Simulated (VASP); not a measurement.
# HPbNO4 (P1) in VASP: single point with PBE

Aim: the single point of HPbNO4 with PBE.

All numbers are computed with VASP 6.6.1; they aren't measurements. Logs are shortened: lines on timing, memory, paths and dates and some standing lists are left out, and cuts for length are marked.

**1. The cell of the first run**

The typed cell holds 14 atoms: a = 4.120 Å, b = 6.427 Å, c = 8.387 Å, α = 67.04°, β = 89.96°, γ = 89.98°.

**2. Single point, PBE**

Input file INCAR:

```
ALGO = Normal
EDIFF = 1E-6
ENCUT = 520
GGA = PE
GGA_COMPAT = False
ISIF = 2
ISMEAR = -1
LASPH = True
LCHARG = False
LREAL = False
LWAVE = False
NBANDS = 57
NELM = 120
PREC = Accurate
SIGMA = 0.05
```

Input file KPOINTS:

```
k-points
0
Gamma
  3 2 2
```

Input file POSCAR:

```
HPbNO4
1.0
    4.1204000000     -0.0008100000     -0.0112000000
    0.0040400000      6.4272200000      0.0536000000
    0.0279100000      3.2070700000      7.7499400000
H Pb N O
2 2 2 8
Direct
    0.8948050149      0.2061428064      0.4978000555
    0.4213183739      0.7817065422      0.5056495012
    0.3946575399      0.3086572213      0.7067394247
    0.8945768451      0.6920500168      0.2926078627
    0.6326549038      0.2001462626      0.2089625075
    0.1334786368      0.8001414061      0.7906504284
    0.9054571799      0.3253303643      0.5461447976
    0.5378731166      0.3923322574      0.1932851312
    0.5364558663      0.1137889520      0.1047847103
    0.8409071099      0.0897709792      0.3273976876
    0.4080409556      0.6664048252      0.4583579692
    0.0384586249      0.6120633692      0.8079665314
    0.0368833295      0.8842605849      0.8964355499
    0.3351828390      0.9071803741      0.6731860091
```

Potentials or basis: VASP PAW PBE potentials, release 64 (H, Pb_d, N, O).

Started as:

```bash
> cat potpaw_PBE.64/H/POTCAR potpaw_PBE.64/Pb_d/POTCAR potpaw_PBE.64/N/POTCAR potpaw_PBE.64/O/POTCAR > POTCAR
> mpirun -np 1 vasp_std > vasp.out
```

OUTCAR:

```text
EDIFF = 1E-6
   ENCUT = 520
   GGA = PE
   ISIF = 2
   ISMEAR = -1
   LASPH = True
   LREAL = False
   NELM = 120
   PREC = Accurate

 ion  position               nearest neighbor table
   1  0.895  0.206  0.498-   7 1.00
   2  0.421  0.782  0.506-  11 0.97
   3  0.395  0.309  0.707-   7 2.40  11 2.43   7 2.48  14 2.71  12 2.82  13 2.96   4 3.96   4 3.96

   4  0.895  0.692  0.293-  11 2.41   7 2.48  11 2.50  10 2.69   8 2.80   9 2.95   3 3.96   3 3.96

   5  0.633  0.200  0.209-   8 1.25   9 1.27  10 1.30
   6  0.133  0.800  0.791-  12 1.22  14 1.27  13 1.27
   7  0.905  0.325  0.546-   1 1.00   3 2.40   3 2.48   4 2.48
   8  0.538  0.392  0.193-   5 1.25   4 2.80
   9  0.536  0.114  0.105-   5 1.27   4 2.95
  10  0.841  0.090  0.327-   5 1.30   4 2.69
  11  0.408  0.666  0.458-   2 0.97   4 2.41   3 2.43   4 2.50
  12  0.038  0.612  0.808-   6 1.22   3 2.82
  13  0.037  0.884  0.896-   6 1.27   3 2.96
  14  0.335  0.907  0.673-   6 1.27   3 2.71

  LATTYP: Found a triclinic cell.
 ALAT       =     8.3873504134
 B/A-ratio  =     0.7663260086
 C/A-ratio  =     0.4912654293
 COS(alpha) =     0.0004093095
 COS(beta)  =     0.0007408501
 COS(gamma) =     0.3900640650

  Lattice vectors:

 A1 = (  -0.0279100000,  -3.2070700000,  -7.7499400000)
 A2 = (  -0.0040400000,  -6.4272200000,  -0.0536000000)
 A3 = (  -4.1204000000,   0.0008100000,   0.0112000000)

Analysis of symmetry for initial positions (statically):
=====================================================================
 Subroutine PRICEL returns:
 Original cell was already a primitive cell.

 Routine SETGRP: Setting up the symmetry group for a
 triclinic supercell.

 Subroutine GETGRP returns: Found  1 space group operations
 (whereof  1 operations were pure point group operations)
 out of a pool of  2 trial point group operations.

The static configuration has the point symmetry C_1 .

Analysis of symmetry for dynamics (positions and initial velocities):
=====================================================================
 Subroutine PRICEL returns:
 Original cell was already a primitive cell.

 Routine SETGRP: Setting up the symmetry group for a
 triclinic supercell.

 Subroutine GETGRP returns: Found  1 space group operations
 (whereof  1 operations were pure point group operations)
 out of a pool of  2 trial point group operations.

The dynamic configuration has the point symmetry C_1 .

 Subroutine INISYM returns: Found  1 space group operations
 (whereof  1 operations are pure point group operations),
 and found     1 'primitive' translations

----------------------------------------------------------------------------------------

                                     Primitive cell

  volume of cell :     204.5331

  direct lattice vectors                    reciprocal lattice vectors
     4.120400000 -0.000810000 -0.011200000     0.242692644 -0.000145765 -0.000813693
     0.004040000  6.427220000  0.053600000    -0.000144924  0.156127154 -0.064607812
     0.027910000  3.207070000  7.749940000     0.000351735 -0.001080015  0.129478921

  length of vectors
     4.120415301  6.427444765  8.387350413     0.242694051  0.168967093  0.129483903

  position of ions in fractional coordinates (direct lattice)
     0.894805015  0.206142806  0.497800056
     0.421318374  0.781706542  0.505649501
     0.394657540  0.308657221  0.706739425
     0.894576845  0.692050017  0.292607863
     0.632654904  0.200146263  0.208962507
     0.133478637  0.800141406  0.790650428
     0.905457180  0.325330364  0.546144798
     0.537873117  0.392332257  0.193285131
     0.536455866  0.113788952  0.104784710
     0.840907110  0.089770979  0.327397688
     0.408040956  0.666404825  0.458357969
     0.038458625  0.612063369  0.807966531
     0.036883330  0.884260585  0.896435550
     0.335182839  0.907180374  0.673186009

  ion indices of the primitive-cell ions
   primitive index   ion index
                 1           1
                 2           2
                 3           3
                 4           4
                 5           5
                 6           6
                 7           7
                 8           8
                 9           9
                10          10
                11          11
                12          12
                13          13
                14          14

----------------------------------------------------------------------------------------

 KPOINTS: k-points

Automatic generation of k-mesh.
 Grid dimensions read from file:
 generate k-points for:    3    2    2

 Generating k-lattice:

  Cartesian coordinates                     Fractional coordinates (reciprocal lattice)
     0.080897548 -0.000048588 -0.000271231     0.333333333 -0.000000000 -0.000000000
    -0.000072462  0.078063577 -0.032303906     0.000000000  0.500000000 -0.000000000
     0.000175868 -0.000540007  0.064739460    -0.000000000 -0.000000000  0.500000000

  Length of vectors
     0.080898017  0.084483546  0.064741951

  Shift w.r.t. Gamma in fractional coordinates (k-lattice)
     0.000000000  0.000000000  0.000000000

 Subroutine IBZKPT returns following result:
 ===========================================

 Found      8 irreducible k-points:

 Following reciprocal coordinates:
            Coordinates               Weight
  0.000000  0.000000  0.000000      1.000000
  0.333333  0.000000 -0.000000      2.000000
  0.000000  0.500000  0.000000      1.000000
  0.333333  0.500000  0.000000      2.000000
  0.000000  0.000000  0.500000      1.000000
  0.333333  0.000000  0.500000      2.000000
  0.000000  0.500000  0.500000      1.000000
  0.333333  0.500000  0.500000      2.000000
   k-points           NKPTS =      8   k-points in BZ     NKDIM =      8   number of bands    NBANDS=     57
   number of dos      NEDOS =    301   number of ions     NIONS =     14
   total plane-waves  NPLWV =  98304
   dimension x,y,z NGX =    32 NGY =   48 NGZ =   64
   dimension x,y,z NGXF=    64 NGYF=   96 NGZF=  128
   ions per type =               2   2   2   8
   NGX,Y,Z   is equivalent  to a cutoff of  12.91, 12.42, 12.69 a.u.
   NGXF,Y,Z  is equivalent  to a cutoff of  25.82, 24.83, 25.37 a.u.
 SYSTEM =  unknown system
   PREC   = accura    normal or accurate (medium, high low for compatibility)
   ISTART =      0    job   : 0-new  1-cont  2-samecut
   ICHARG =      2    charge: 1-file 2-atom 10-const
   ISPIN  =      1    spin polarized calculation?
   LNONCOLLINEAR =      F non collinear calculations
   LSORBIT =      F    spin-orbit coupling
   LASPH  =      T    aspherical Exc in radial PAW
   ENCUT  =  520.0 eV  38.22 Ry    6.18 a.u.   7.66 11.95 15.59*2*pi/ulx,y,z
   NELM   =    120;   NELMIN=  2; NELMDL= -5     # of ELM steps
   EDIFF  = 0.1E-05   stopping-criterion for ELM
   LREAL  =      F    real-space projection
   EDIFFG = 0.1E-04   stopping-criterion for IOM
   NSW    =      0    number of steps for IOM
   IBRION =     -1    ionic relax: 0-MD 1-quasi-New 2-CG
   NFREE  =      0    steps in history (QN), initial steepest desc. (CG)
   ISIF   =      2    stress and relaxation
   ISYM   =      2    0-nonsym 1-usesym 2-fastsym
   POTIM  = 0.5000    time-step for ionic-motion
   TEBEG  =    0.0;   TEEND  =   0.0 temperature during run
   PSTRESS=    0.0 pullay stress
   NELECT =      88.0000    total number of electrons
   NUPDOWN=      -1.0000    fix difference up-down
   EMIN   =  10.00;   EMAX   =-10.00  energy-range for DOS
   EFERMI =   0.00;   METHOD = LEGACY
   ISMEAR =    -1;   SIGMA  =   0.05  broadening in eV -4-tet -1-fermi 0-gaus
   EFERMI_NEDOS =   21; number of points for ismear=-14 and -15
   IALGO  =     38    algorithm
   IMIX   =      4    mixing-type and parameters
     AMIX     =   0.40;   BMIX     =  1.00
     AMIX_MAG =   1.60;   BMIX_MAG =  1.00
  volume/ion in A,a.u.               =      14.61        98.59
  Fermi-wavevector in a.u.,A,eV,Ry     =   1.235894  2.335501 20.782000  1.527434
  Thomas-Fermi vector in A             =   2.370525
   LORBIT       =      0    0 simple, 1 ext, 2 COOP (PROOUT), +10 PAW based schemes
   GGA     = PE    functional components
   LHFCALC =     F    Hartree Fock is set to
   AEXX    =    0.0000 exact exchange contribution
   IVDW    =     0    specifies the selected vdW correction
   LEPSILON=     F    determine dielectric tensor
   LRPA    =     F    only Hartree local field effects (RPA)
 non-spin polarized calculation
  energy-cutoff  :      520.00
  volume of cell :      204.53
 maximum number of plane-waves:      5525
 NGX is ok and might be reduce to    30

 number of electron      87.9999988 magnetization

 Free energy of the ion-electron system (eV)
  ---------------------------------------------------
  ext. energy  EPLUGINS =         0.00000000
  ---------------------------------------------------
  free energy    TOTEN  =       -81.15230131 eV

  energy without entropy =      -81.15230131  energy(sigma->0) =      -81.15230131

 E-fermi :   1.8777     XC(G=0):  -8.5849

 val. band max:        0.6243563561   @ k =   0.0000   0.5000   0.5000
 cond. band min:       3.8130977608   @ k =   0.3333   0.5000   0.0000
 fundamental gap:      3.1887414046
 Fermi energy:         1.8777214156

 k-point     1 :       0.0000    0.0000    0.0000
  band No.  band energies     occupation
      1     -25.2137      2.00000
      2     -24.8700      2.00000
      3     -19.7907      2.00000
      4     -19.5931      2.00000
      5     -19.3030      2.00000
      6     -19.2296      2.00000
[... 48 lines left out ...]
     55       9.5110      0.00000
     56      10.1661      0.00000

 k-point     2 :       0.3333    0.0000   -0.0000
  band No.  band energies     occupation
      1     -25.2011      2.00000
      2     -24.8565      2.00000
      3     -19.7976      2.00000
      4     -19.5911      2.00000
      5     -19.3070      2.00000
      6     -19.2510      2.00000
[... 48 lines left out ...]
     55       9.9931      0.00000
     56      10.3878      0.00000

 k-point     3 :       0.0000    0.5000    0.0000
  band No.  band energies     occupation
      1     -25.2128      2.00000
      2     -24.8692      2.00000
      3     -19.7941      2.00000
      4     -19.5986      2.00000
      5     -19.3026      2.00000
      6     -19.2288      2.00000
[... 48 lines left out ...]
     55      10.0305      0.00000
     56      10.4136      0.00000

 k-point     4 :       0.3333    0.5000    0.0000
  band No.  band energies     occupation
      1     -25.2004      2.00000
      2     -24.8558      2.00000
      3     -19.8003      2.00000
      4     -19.5949      2.00000
      5     -19.3064      2.00000
      6     -19.2500      2.00000
[... 48 lines left out ...]
     55       9.7540      0.00000
     56      10.1145      0.00000

 k-point     5 :       0.0000    0.0000    0.5000
  band No.  band energies     occupation
      1     -25.2135      2.00000
      2     -24.8701      2.00000
      3     -19.7901      2.00000
      4     -19.5934      2.00000
      5     -19.2996      2.00000
      6     -19.2339      2.00000
[... 48 lines left out ...]
     55       9.9028      0.00000
     56      10.1662      0.00000

 k-point     6 :       0.3333    0.0000    0.5000
  band No.  band energies     occupation
      1     -25.2010      2.00000
      2     -24.8565      2.00000
      3     -19.7974      2.00000
      4     -19.5912      2.00000
      5     -19.3058      2.00000
      6     -19.2523      2.00000
[... 48 lines left out ...]
     55      10.1558      0.00000
     56      10.3593      0.00000

 k-point     7 :       0.0000    0.5000    0.5000
  band No.  band energies     occupation
      1     -25.2129      2.00000
      2     -24.8692      2.00000
      3     -19.7947      2.00000
      4     -19.5993      2.00000
      5     -19.2983      2.00000
      6     -19.2326      2.00000
[... 48 lines left out ...]
     55       9.5913      0.00000
     56      10.3445      0.00000

 k-point     8 :       0.3333    0.5000    0.5000
  band No.  band energies     occupation
      1     -25.2004      2.00000
      2     -24.8558      2.00000
      3     -19.8004      2.00000
      4     -19.5951      2.00000
      5     -19.3050      2.00000
      6     -19.2511      2.00000
[... 48 lines left out ...]
     55      10.0189      0.00000
     56      10.0737      0.00000
 [bands above 56 left out]

------------------------ aborting loop because EDIFF is reached ----------------------------------------

  FORCE on cell =-STRESS in cart. coord.  units (eV):
  Direction    XX          YY          ZZ          XY          YZ          ZX
  --------------------------------------------------------------------------------------
  -------------------------------------------------------------------------------------
  Total        0.4006395      3.7505613      0.3441883      0.7288078      0.1664636     -0.7732483
  in kB        3.1383456     29.3794272      2.6961446      5.7090006      1.3039658     -6.0571176
  external PRESSURE =      11.7379725 kB  Pullay stress =       0.0000000 kB

 VOLUME and BASIS-vectors are now :
 -----------------------------------------------------------------------------
  energy-cutoff  :      520.00
  volume of cell :      204.53
      direct lattice vectors                 reciprocal lattice vectors
     4.120400000 -0.000810000 -0.011200000     0.242692644 -0.000145765 -0.000813693
     0.004040000  6.427220000  0.053600000    -0.000144924  0.156127154 -0.064607812
     0.027910000  3.207070000  7.749940000     0.000351735 -0.001080015  0.129478921

 POSITION                                       TOTAL-FORCE (eV/Angst)
 -----------------------------------------------------------------------------------
      3.70168      2.92068      3.85895         0.092895      0.428848     -0.004731
      1.75327      6.64551      3.95593        -0.140930      0.744865      0.421130
      1.64712      4.25005      5.48931        -0.050580     -0.066221      0.228688
      3.69698      5.38565      2.29477         0.012109     -0.136688     -0.072450
      2.61343      1.95603      1.62309         0.267841     -0.354727     -0.597505
      0.57528      7.67825      6.16889         0.026314      1.226567      1.202068
      3.74740      3.84176      4.23989        -0.014397     -0.338002     -0.144354
      2.22323      3.14105      1.51295        -0.088576      0.305767      0.229879
      2.21380      1.06696      0.81217         0.033745      0.008358      0.353427
      3.47437      1.62628      2.53271        -0.239713     -0.034228      0.057120
      1.69678      5.75279      3.58340         0.083094     -0.624162     -0.510704
      0.18349      6.52504      6.29407        -0.700380     -2.295795     -0.134621
      0.18057      8.55824      6.99430         0.074760      0.568956     -0.184158
      1.40354      7.98933      5.26202         0.643819      0.566461     -0.843789
 -----------------------------------------------------------------------------------
    total drift:                               -0.000650     -0.001093      0.000096

  FREE ENERGIE OF THE ION-ELECTRON SYSTEM (eV)
  ---------------------------------------------------
  free  energy   TOTEN  =       -81.1523013080 eV

  energy  without entropy=      -81.1523013080  energy(sigma->0) =      -81.15230131
```

Run time: 4.5 min. Hardware: 1 thread of Intel Xeon 8481C, shared host; peak memory 0.34 GiB.

What came out:

* Free energy: -81.1523 eV
* Pressure: 1.2 GPa
* Largest force: 2.404 eV/Å
* Band gap on the k mesh: 3.19 eV (least direct gap 3.20 eV)

Forces in eV/Å, atoms in the order of the input:
```
H    0.093  0.429 -0.005
H   -0.141  0.745  0.421
Pb  -0.051 -0.066  0.229
Pb   0.012 -0.137 -0.072
N    0.268 -0.355 -0.598
N    0.026  1.227  1.202
O   -0.014 -0.338 -0.144
O   -0.089  0.306  0.230
O    0.034  0.008  0.353
O   -0.240 -0.034  0.057
O    0.083 -0.624 -0.511
O   -0.700 -2.296 -0.135
O    0.075  0.569 -0.184
O    0.644  0.566 -0.844
```

Caveat: the k points lie up to 0.53 Å⁻¹ apart; the standard files for N, O and F lose accuracy on very short bonds; spin-orbit coupling is left out, which moves the levels of the heavy elements; forces of over 1 eV/Å act on the atoms, so gaps and moduli don't describe the material at rest. A k mesh can miss the band edges.
